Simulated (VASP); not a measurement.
A run of VASP 6.6.1:

INCAR

```
ALGO     = Normal         # electronic algorithm
EDIFF    = 1E-6           # SCF threshold, eV
ENCUT    = 500            # plane-wave cutoff, eV
GGA      = PE             # functional
GGA_COMPAT= False        
ISIF     = 2              # what is computed and relaxed
ISMEAR   = 0              # smearing method
LASPH    = True           # aspherical terms in the spheres
LCHARG   = False          # write CHGCAR
LREAL    = False          # projectors in reciprocal space
LWAVE    = False          # write WAVECAR
NBANDS   = 43             # bands
NELM     = 120            # most SCF steps
PREC     = Accurate       # precision mode
SIGMA    = 0.2            # smearing width, eV
```

The input KPOINTS:

```
k-points
0
Gamma
  4 4 2
```

The input POSCAR:

```
Cd3S5
1.0
    4.9069725432     -0.0000000028      0.0000000000
   -2.4534862692      4.2495628795      0.0000000000
    0.0000000000      0.0000000000      9.5157270123
Cd S
3 5
Direct
    0.3333333333      0.6666666667      0.5000000000
    0.6666666667      0.3333333333      0.5000000000
    0.0000000000      0.0000000000      0.5000000000
    0.0000000000      0.0000000000      0.0000000000
    0.3333333333      0.6666666667      0.0000000000
    0.6666666667      0.3333333333      0.0000000000
    0.0000000000      0.0000000000      0.2373950100
    0.0000000000      0.0000000000      0.7626049900
```

Potentials or basis: VASP PAW PBE potentials, release 64 (Cd, S).

Run with:

```sh
$ cat potpaw_PBE.64/Cd/POTCAR potpaw_PBE.64/S/POTCAR > POTCAR
$ mpirun -np 1 vasp_std > vasp.out
```

Hardware: 1 thread of Intel Xeon 8481C, with other jobs on the host.

**Question.** Estimate the wall time of this run.

**Answer.** Run time: 56 s on 1 thread of Intel Xeon 8481C (shared host), peak memory 0.29 GiB. Counts: scf iterations 15, k points 8.
